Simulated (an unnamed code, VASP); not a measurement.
**ZnO: VASP beside the unnamed code**

```xyz
4
Lattice="3.1871 0.0000 0.0000 -1.5936 2.7601 0.0000 0.0000 0.0000 5.1524" Properties=species:S:1:pos:R:3 pbc="T T T"
Zn    0.0000    1.8401    2.5777
Zn    1.5936    0.9200    0.0015
O     1.5936    0.9200    1.9514
O     0.0000    1.8401    4.5276
```

Alike in both runs: functional LDA; k mesh 12 × 12 × 6; occupations fermi-dirac, width 0.08 eV; no spin polarisation.

The unnamed code relaxed the structure, and its values are those at the end. VASP's run is a single point on that final structure, the one shown.

|  | VASP | unnamed code |
| --- | --- | --- |
| version | VASP 6.6.1 | unnamed code |
| potentials or method | VASP PAW LDA potentials, release 64 (Zn, O_h) | PAW with the unnamed code's default frozen-core files, scalar-relativistic |
| plane-wave cutoff (eV) | 1340 | 420 |
| valence electrons in the cell | 36 | 36 |

VASP gave:

```
pressure (GPa) : 1.1
```

Task: What did the unnamed code give for the same quantities?

Result: Pressure (GPa): 0.0.

LDA's correlation is that of Perdew and Zunger in VASP and of Perdew and Wang (1992) in the unnamed code.

Run times:

|  | VASP | unnamed code |
| --- | --- | --- |
| wall time | not given | 25 s |
| run on | 1 core | 1 thread |
| processor | Intel Xeon Platinum 8375C (Ice Lake) | Intel Xeon 6975P-C (Granite Rapids) |
| launch command | `mpirun -np 1 vasp_std > vasp.out` | `dft run input.yaml --threads 1 --pin off --max-ram 3072MiB --backend cpu --events-out ev --progress --plain --runs-dir out` |

Each run was timed once on a shared host, so it is rough. The unnamed code's time covers its whole relaxation, of 8 steps. The unnamed code was a development build.
